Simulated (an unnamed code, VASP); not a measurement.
# IrRu: VASP beside the unnamed code

File INCAR:

```
  PREC = Accurate
  ENCUT = 560
  EDIFF = 1E-6
  ISMEAR = 0
  SIGMA = 0.15
  LREAL = F
  LASPH = T
  NELM = 120
  ALGO = Normal
  ISIF = 2
  LWAVE = F
  LCHARG = F
  NBANDS = 24
  GGA_COMPAT = F
```

Contents of KPOINTS:

```
regular mesh
0
Gamma
  24 24 12
```

POSCAR

```
IrRu
1.0
    2.5642395055      0.0000000000      0.0000000000
   -1.2821197528      2.2206965532      0.0000000000
    0.0000000000      0.0000000000      4.8904110165
Ru Ir
1 1
Direct
    0.6666666667      0.3333333333      0.0000000000
    0.0000000000      0.0000000000      0.5000000000
```

Input for the unnamed code:

```yaml
crystal:
  lattice:
    - [2.5642395055, 0.0, 0.0]
    - [-1.2821197528, 2.2206965532, 0.0]
    - [0.0, 0.0, 4.8904110165]
  atoms:
    - { symbol: Ru, position: [0.6666666667, 0.3333333333, 0.0] }
    - { symbol: Ir, position: [0.0, 0.0, 0.5] }
basis:
  ecutwfc: 420
kpoints:
  mp_grid: { grid: [24, 24, 12] }
hamiltonian:
  xc: lda
scf:
  occupations: { method: gaussian, width: 0.15 }
output:
  forces: true
  stress: true
  eigenvalues: true
```

Alike in both runs: task single point; functional LDA; k mesh 24 × 24 × 12; occupations gaussian, width 0.15 eV; no spin polarisation.

|  | VASP | unnamed code |
| --- | --- | --- |
| version | VASP 6.6.1 | unnamed code |
| potentials or method | VASP PAW LDA potentials, release 64 (Ru_sv, Ir_sv_GW) | scalar-relativistic, plane waves, PAW |
| plane-wave cutoff (eV) | 560 | 420 |
| valence electrons in the cell | 33 | 33 |

|  | VASP | unnamed code | unnamed code less VASP |
| --- | --- | --- | --- |
| gap on the k mesh at the Fermi level (eV) | none | none | - |
| pressure (GPa) | 1.1 | 1.1 | -0.05 |
| traceless stress, the component that is largest in VASP (GPa) | -46.66 | -46.42 | +0.247 |

LDA's correlation is that of Perdew and Zunger in VASP and of Perdew and Wang (1992) in the unnamed code. A gap of «none» marks a metal or a gap that the smearing closes.

Neither program's run includes spin-orbit coupling.
